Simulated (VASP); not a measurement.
# HfS2 in VASP: further runs

HfS2 is run at these levels: PBE+D3(BJ); tasks: single point.

Everything below comes from runs of VASP 6.6.1. Logs are shortened: lines on timing, memory, paths and dates and some standing lists are left out, and cuts for length are marked.

### Step 1. The cell of the first run

The cell holds a slab with vacuum, 3 atoms: a = 3.691 Å, b = 3.691 Å, c = 32.000 Å, α = 90.00°, β = 90.00°, γ = 120.00°.

### Step 2. Single point, PBE+D3(BJ)

The input, INCAR:

```
SYSTEM = HfS2
  PREC = Accurate
  ENCUT = 400
  EDIFF = 1E-6
  ISMEAR = 0
  SIGMA = 0.02
  LREAL = .FALSE.
  LASPH = .TRUE.
  NELM = 120
  ALGO = Normal
  ISIF = 2
  LWAVE = .FALSE.
  LCHARG = .FALSE.
  LDIPOL = .TRUE.
  IDIPOL = 3
  DIPOL = 0.5 0.5 0.500
  GGA = PE
  IVDW = 12
  NBANDS = 18
  GGA_COMPAT = .FALSE.
  NELMDL = -8
```

The input, KPOINTS:

```
Automatic mesh
0
G
  9 9 1
  0 0 0
```

The input, POSCAR:

```
HfS2
1.0
    3.6910000000      0.0000000000      0.0000000000
   -1.8455000000      3.1964997654      0.0000000000
    0.0000000000      0.0000000000     32.0000000000
Hf S
1 2
Direct
    0.0000000000      0.0000000000      0.5000000000
    0.3333333333      0.6666666667      0.5442968750
    0.6666666667      0.3333333333      0.4557031250
```

Potentials or basis: VASP PAW PBE potentials, release 64 (Hf_pv, S).

Started as:

```
$ cat potpaw_PBE.64/Hf_pv/POTCAR potpaw_PBE.64/S/POTCAR > POTCAR
$ mpirun -np 1 vasp_std > vasp.out
```

OUTCAR:

```text
SYSTEM = HfS2
   PREC = Accurate
   ENCUT = 400
   EDIFF = 1E-6
   ISMEAR = 0
   LREAL = .FALSE.
   LASPH = .TRUE.
   NELM = 120
   ISIF = 2
   GGA = PE
   IVDW = 12
   NELMDL = -8
 IVDW          = 12

 ion  position               nearest neighbor table
   1  0.000  0.000  0.500-   2 2.56   3 2.56   3 2.56   2 2.56   3 2.56   2 2.56
   2  0.333  0.667  0.544-   1 2.56   1 2.56   1 2.56
   3  0.667  0.333  0.456-   1 2.56   1 2.56   1 2.56

  LATTYP: Found a hexagonal cell.
 ALAT       =     3.6910000000
 C/A-ratio  =     8.6697371986

  Lattice vectors:

 A1 = (   3.6910000000,   0.0000000000,   0.0000000000)
 A2 = (  -1.8455000000,   3.1964997654,   0.0000000000)
 A3 = (   0.0000000000,   0.0000000000,  32.0000000000)

Analysis of symmetry for initial positions (statically):
=====================================================================
 Subroutine PRICEL returns:
 Original cell was already a primitive cell.

 Routine SETGRP: Setting up the symmetry group for a
 hexagonal supercell.

 Subroutine GETGRP returns: Found 12 space group operations
 (whereof 12 operations were pure point group operations)
 out of a pool of 24 trial point group operations.

The static configuration has the point symmetry D_3d.

Analysis of symmetry for dynamics (positions and initial velocities):
=====================================================================
 Subroutine PRICEL returns:
 Original cell was already a primitive cell.

 Routine SETGRP: Setting up the symmetry group for a
 hexagonal supercell.

 Subroutine GETGRP returns: Found 12 space group operations
 (whereof 12 operations were pure point group operations)
 out of a pool of 24 trial point group operations.

The dynamic configuration has the point symmetry D_3d.

 Subroutine INISYM returns: Found 12 space group operations
 (whereof 12 operations are pure point group operations),
 and found     1 'primitive' translations

----------------------------------------------------------------------------------------

                                     Primitive cell

  volume of cell :     377.5450

  direct lattice vectors                    reciprocal lattice vectors
     3.691000000  0.000000000  0.000000000     0.270929287  0.156421097  0.000000000
    -1.845500000  3.196499765  0.000000000     0.000000000  0.312842194  0.000000000
     0.000000000  0.000000000 32.000000000     0.000000000  0.000000000  0.031250000

  length of vectors
     3.691000000  3.691000000 32.000000000     0.312842194  0.312842194  0.031250000

  position of ions in fractional coordinates (direct lattice)
     0.000000000  0.000000000  0.500000000
     0.333333333  0.666666667  0.544296875
     0.666666667  0.333333333  0.455703125

  ion indices of the primitive-cell ions
   primitive index   ion index
                 1           1
                 2           2
                 3           3

----------------------------------------------------------------------------------------

 KPOINTS: Automatic mesh

Automatic generation of k-mesh.
 Grid dimensions read from file:
 generate k-points for:    9    9    1

 Generating k-lattice:

  Cartesian coordinates                     Fractional coordinates (reciprocal lattice)
     0.030103254  0.017380122  0.000000000     0.111111111  0.000000000  0.000000000
     0.000000000  0.034760244  0.000000000     0.000000000  0.111111111  0.000000000
     0.000000000  0.000000000  0.031250000     0.000000000  0.000000000  1.000000000

  Length of vectors
     0.034760244  0.034760244  0.031250000

  Shift w.r.t. Gamma in fractional coordinates (k-lattice)
     0.000000000  0.000000000  0.000000000

 Subroutine IBZKPT returns following result:
 ===========================================

 Found     12 irreducible k-points:

 Following reciprocal coordinates:
            Coordinates               Weight
  0.000000  0.000000  0.000000      1.000000
  0.111111 -0.000000  0.000000      6.000000
  0.222222 -0.000000  0.000000      6.000000
  0.333333 -0.000000  0.000000      6.000000
  0.444444 -0.000000  0.000000      6.000000
  0.111111  0.111111  0.000000      6.000000
  0.222222  0.111111  0.000000     12.000000
  0.333333  0.111111  0.000000     12.000000
  0.444444  0.111111  0.000000      6.000000
  0.222222  0.222222  0.000000      6.000000
  0.333333  0.222222  0.000000     12.000000
  0.333333  0.333333  0.000000      2.000000
   k-points           NKPTS =     12   k-points in BZ     NKDIM =     12   number of bands    NBANDS=     18
   number of dos      NEDOS =    301   number of ions     NIONS =      3
   total plane-waves  NPLWV = 120960
   dimension x,y,z NGX =    24 NGY =   24 NGZ =  210
   dimension x,y,z NGXF=    48 NGYF=   48 NGZF=  420
   ions per type =               1   2
   NGX,Y,Z   is equivalent  to a cutoff of  10.81, 10.81, 10.91 a.u.
   NGXF,Y,Z  is equivalent  to a cutoff of  21.62, 21.62, 21.82 a.u.
 SYSTEM =  HfS2
   PREC   = accura    normal or accurate (medium, high low for compatibility)
   ISTART =      0    job   : 0-new  1-cont  2-samecut
   ICHARG =      2    charge: 1-file 2-atom 10-const
   ISPIN  =      1    spin polarized calculation?
   LNONCOLLINEAR =      F non collinear calculations
   LSORBIT =      F    spin-orbit coupling
   LASPH  =      T    aspherical Exc in radial PAW
   ENCUT  =  400.0 eV  29.40 Ry    5.42 a.u.   6.02  6.02 52.18*2*pi/ulx,y,z
   NELM   =    120;   NELMIN=  2; NELMDL= -8     # of ELM steps
   EDIFF  = 0.1E-05   stopping-criterion for ELM
   LREAL  =      F    real-space projection
   EDIFFG = 0.1E-04   stopping-criterion for IOM
   NSW    =      0    number of steps for IOM
   IBRION =     -1    ionic relax: 0-MD 1-quasi-New 2-CG
   NFREE  =      0    steps in history (QN), initial steepest desc. (CG)
   ISIF   =      2    stress and relaxation
   ISYM   =      2    0-nonsym 1-usesym 2-fastsym
   POTIM  = 0.5000    time-step for ionic-motion
   TEBEG  =    0.0;   TEEND  =   0.0 temperature during run
   PSTRESS=    0.0 pullay stress
   NELECT =      22.0000    total number of electrons
   NUPDOWN=      -1.0000    fix difference up-down
   EMIN   =  10.00;   EMAX   =-10.00  energy-range for DOS
   EFERMI =   0.00;   METHOD = LEGACY
   ISMEAR =     0;   SIGMA  =   0.02  broadening in eV -4-tet -1-fermi 0-gaus
   EFERMI_NEDOS =   21; number of points for ismear=-14 and -15
   IALGO  =     38    algorithm
   IMIX   =      4    mixing-type and parameters
     AMIX     =   0.40;   BMIX     =  1.00
     AMIX_MAG =   1.60;   BMIX_MAG =  1.00
  volume/ion in A,a.u.               =     125.85       849.27
  Fermi-wavevector in a.u.,A,eV,Ry     =   0.634687  1.199384  5.480799  0.402827
  Thomas-Fermi vector in A             =   1.698766
   LORBIT       =      0    0 simple, 1 ext, 2 COOP (PROOUT), +10 PAW based schemes
   GGA     = PE    functional components
   LHFCALC =     F    Hartree Fock is set to
   AEXX    =    0.0000 exact exchange contribution
   IVDW    =    12    specifies the selected vdW correction
   LEPSILON=     F    determine dielectric tensor
   LRPA    =     F    only Hartree local field effects (RPA)
 non-spin polarized calculation
 Gauss-broadening in eV      SIGMA  =   0.02
  energy-cutoff  :      400.00
  volume of cell :      377.54
 maximum number of plane-waves:      6930
   NGX = 13   NGY = 13   NGZ =105

 number of electron      22.0000003 magnetization

 dipolmoment           0.000000      0.000000     -0.000000 electrons x Angstroem

 Free energy of the ion-electron system (eV)
  ---------------------------------------------------
  ext. energy  EPLUGINS =         0.00000000
  ---------------------------------------------------
  free energy    TOTEN  =       -22.91085612 eV

  energy without entropy =      -22.91085612  energy(sigma->0) =      -22.91085612

 E-fermi :  -4.6112     XC(G=0):  -2.0520

 val. band max:       -4.7883742014   @ k =   0.0000   0.0000   0.0000
 cond. band min:      -3.2977690230   @ k =   0.4444  -0.0000   0.0000
 fundamental gap:      1.4906051783
 Fermi energy:        -4.6111664473

 k-point     1 :       0.0000    0.0000    0.0000
  band No.  band energies     occupation
      1     -35.4568      2.00000
      2     -35.3461      2.00000
      3     -35.3461      2.00000
      4     -17.4351      2.00000
      5     -16.0306      2.00000
      6      -8.6060      2.00000
[... 10 lines left out ...]
     17       1.0504      0.00000
     18       1.2702      0.00000

 k-point     2 :       0.1111   -0.0000    0.0000
  band No.  band energies     occupation
      1     -35.4533      2.00000
      2     -35.3652      2.00000
      3     -35.3504      2.00000
      4     -17.3019      2.00000
      5     -16.0454      2.00000
      6      -8.4654      2.00000
[... 10 lines left out ...]
     17       0.9920      0.00000
     18       1.5589      0.00000

 k-point     3 :       0.2222   -0.0000    0.0000
  band No.  band energies     occupation
      1     -35.4443      2.00000
      2     -35.4129      2.00000
      3     -35.3612      2.00000
      4     -16.9483      2.00000
      5     -16.0789      2.00000
      6      -8.2020      2.00000
[... 10 lines left out ...]
     17       1.8116      0.00000
     18       2.1580      0.00000

 k-point     4 :       0.3333   -0.0000    0.0000
  band No.  band energies     occupation
      1     -35.4672      2.00000
      2     -35.4333      2.00000
      3     -35.3735      2.00000
      4     -16.5372      2.00000
      5     -16.0775      2.00000
      6      -8.6467      2.00000
[... 123 lines left out ...]
      4     -16.3047      2.00000
      5     -16.1163      2.00000
      6      -8.4754      2.00000
[... 10 lines left out ...]
     17       3.0529      0.00000
     18       3.3565      0.00000

 k-point    11 :       0.3333    0.2222    0.0000
  band No.  band energies     occupation
      1     -35.4812      2.00000
      2     -35.4247      2.00000
      3     -35.4206      2.00000
      4     -16.1617      2.00000
      5     -16.0162      2.00000
      6      -8.7684      2.00000
[... 10 lines left out ...]
     17       2.9549      0.00000
     18       3.3437      0.00000

 k-point    12 :       0.3333    0.3333    0.0000
  band No.  band energies     occupation
      1     -35.4570      2.00000
      2     -35.4570      2.00000
      3     -35.4223      2.00000
      4     -16.0470      2.00000
      5     -16.0470      2.00000
      6      -8.4028      2.00000
[... 10 lines left out ...]
     17       3.2506      0.00000
     18       4.3335      0.00000

------------------------ aborting loop because EDIFF is reached ----------------------------------------

 vacuum level on the upper side and lower side of the slab       (xc-potential included)        -0.006        -0.006

 Edisp (eV)   -0.66082

 E8    (eV) :    -0.3033

  FORCE on cell =-STRESS in cart. coord.  units (eV):
  Direction    XX          YY          ZZ          XY          YZ          ZX
  --------------------------------------------------------------------------------------
  -------------------------------------------------------------------------------------
  Total      -1.50611    -1.50611    -0.05115    -0.00000     0.00000    -0.00000
  in kB      -6.39144    -6.39144    -0.21707    -0.00000     0.00000    -0.00000
  external pressure =       -4.33 kB  Pullay stress =        0.00 kB

 VOLUME and BASIS-vectors are now :
 -----------------------------------------------------------------------------
  energy-cutoff  :      400.00
  volume of cell :      377.54
      direct lattice vectors                 reciprocal lattice vectors
     3.691000000  0.000000000  0.000000000     0.270929287  0.156421097  0.000000000
    -1.845500000  3.196499765  0.000000000     0.000000000  0.312842194  0.000000000
     0.000000000  0.000000000 32.000000000     0.000000000  0.000000000  0.031250000

 POSITION                                       TOTAL-FORCE (eV/Angst)
 -----------------------------------------------------------------------------------
      0.00000      0.00000     16.00000        -0.000000      0.000000      0.000000
     -0.00000      2.13100     17.41750         0.000000      0.000000     -0.009159
      1.84550      1.06550     14.58250        -0.000000     -0.000000      0.009159
 -----------------------------------------------------------------------------------
    total drift:                               -0.000000      0.000000     -0.000000

  FREE ENERGIE OF THE ION-ELECTRON SYSTEM (eV)
  ---------------------------------------------------
  free  energy   TOTEN  =       -23.5716742571 eV

  energy  without entropy=      -23.5716742571  energy(sigma->0) =      -23.57167426

 vacuum level on the upper side and lower side of the slab         1.698         1.698
```

Run time: 78 s. Hardware: 1 thread of Intel Xeon 6975P-C, shared host; peak memory 0.34 GiB.

Results:

```yaml
Free_energy: -23.5717 eV
Largest_force: 0.009 eV/Å
Band_gap_on_the_k_mesh: 1.49 eV, indirect (least direct gap 2.11 eV)
Dispersion_energy_per_atom: -0.220 eV
```

Forces on the atoms (eV/Å):
```
Hf   0.000  0.000  0.000
S    0.000  0.000 -0.009
S    0.000  0.000  0.009
```

Levels at points of the mesh, in eV from the valence-band top:
```csv
k point,band 8,band 9,band 10,band 11,band 12,band 13,band 14,band 15
"(0.00, 0.00, 0.00)",-2.61,-0.69,0.00,0.00,2.11,2.11,2.94,5.39
```

Caveat: spin-orbit coupling is left out, which moves the levels of the heavy elements.

[end of part 1 of 2]
